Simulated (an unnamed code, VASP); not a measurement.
## In4BiSb3 in VASP and in the unnamed code

File INCAR:

```
ALGO     = Normal         # electronic algorithm
EDIFF    = 1E-6           # SCF threshold, eV
ENCUT    = 520            # plane-wave cutoff, eV
GGA      = PE             # functional
ISIF     = 2              # what is computed and relaxed
ISMEAR   = -1             # smearing method
LASPH    = T              # aspherical terms in the spheres
LCHARG   = T              # write CHGCAR
LELF     = T              # ELF
LREAL    = F              # projectors in reciprocal space
LVHAR    = T            
LWAVE    = F              # write WAVECAR
NBANDS   = 51             # bands
NELM     = 80             # most SCF steps
PREC     = Accurate       # precision mode
SIGMA    = 0.02           # smearing width, eV
```

The input KPOINTS:

```
k-points
0
Gamma
  4 4 4
```

File POSCAR:

```
In4BiSb3
1.0
    4.7346720856      0.0000000000      0.0000000000
    0.0000000000      4.7339959405      6.6791000925
    0.0000000000     -4.7339959405      6.6791000925
Sb Bi In
3 1 4
Direct
    0.0000000000     -0.0001885286     -0.0001885286
    0.5000000000     -0.0005235520      0.5005362494
    0.5000000000      0.5005362494     -0.0005235520
    0.0000000000      0.5003612896      0.5003612896
    0.5000000000      0.8752379563      0.8752379563
    0.0000000000      0.8804833923      0.3728202550
    0.0000000000      0.3728202550      0.8804833923
    0.5000000000      0.3712729380      0.3712729380
```

Input for the unnamed code:

```yaml
crystal:
  lattice:
    - [4.7346720856, 0.0, 0.0]
    - [0.0, 4.7339959405, 6.6791000925]
    - [0.0, -4.7339959405, 6.6791000925]
  atoms:
    - { symbol: Sb, position: [0.0, -0.0001885286, -0.0001885286] }
    - { symbol: Sb, position: [0.5, -0.000523552, 0.5005362494] }
    - { symbol: Sb, position: [0.5, 0.5005362494, -0.000523552] }
    - { symbol: Bi, position: [0.0, 0.5003612896, 0.5003612896] }
    - { symbol: In, position: [0.5, 0.8752379563, 0.8752379563] }
    - { symbol: In, position: [0.0, 0.8804833923, 0.372820255] }
    - { symbol: In, position: [0.0, 0.372820255, 0.8804833923] }
    - { symbol: In, position: [0.5, 0.371272938, 0.371272938] }
kpoints:
  mp_grid: { grid: [4, 4, 4] }
hamiltonian:
  xc: pbe
scf:
  occupations: { method: fermi_dirac, width: 0.02 }
  n_extra_bands: 6
output:
  forces: true
  stress: true
  eigenvalues: true
```

Alike in both runs: task single point; functional PBE; k mesh 4 × 4 × 4; occupations fermi-dirac, width 0.02 eV; no spin polarisation.

|  | VASP | unnamed code |
| --- | --- | --- |
| version | VASP 6.6.1 | unnamed code |
| potentials or method | VASP PAW PBE potentials, release 64 (Sb, Bi_d, In_d) | plane waves, PAW |
| plane-wave cutoff (eV) | 520 | 420 |
| valence electrons in the cell | 82 | 112 |

```csv
,VASP,unnamed code,unnamed code less VASP
pressure (GPa),0.0,0.0,+0.03
"traceless stress, the component that is largest in VASP (GPa)",0.24,0.24,-0.002
```

VASP's potentials hold 82 valence electrons a cell and the unnamed code's 112, so a difference there can come from the potentials and not from the codes.

Neither program's run includes spin-orbit coupling.

Time and hardware:

|  | VASP | unnamed code |
| --- | --- | --- |
| wall time | not given | 16 s |
| run on | 1 core | 2 threads |
| processor | Intel Xeon Platinum 8259CL (Skylake/Cascade Lake) | Arm Neoverse V2 |
| launch command | `mpirun -np 1 vasp_std > vasp.out` | `dft run input.yaml --threads 2 --pin off --max-ram 3686MiB --backend cpu --events-out ev --progress --plain --runs-dir out` |

Each run was timed once on a host shared with other jobs, which can slow it. A run may also have computed things that aren't shown. The unnamed code was a development build. These times show the scale of the cost.
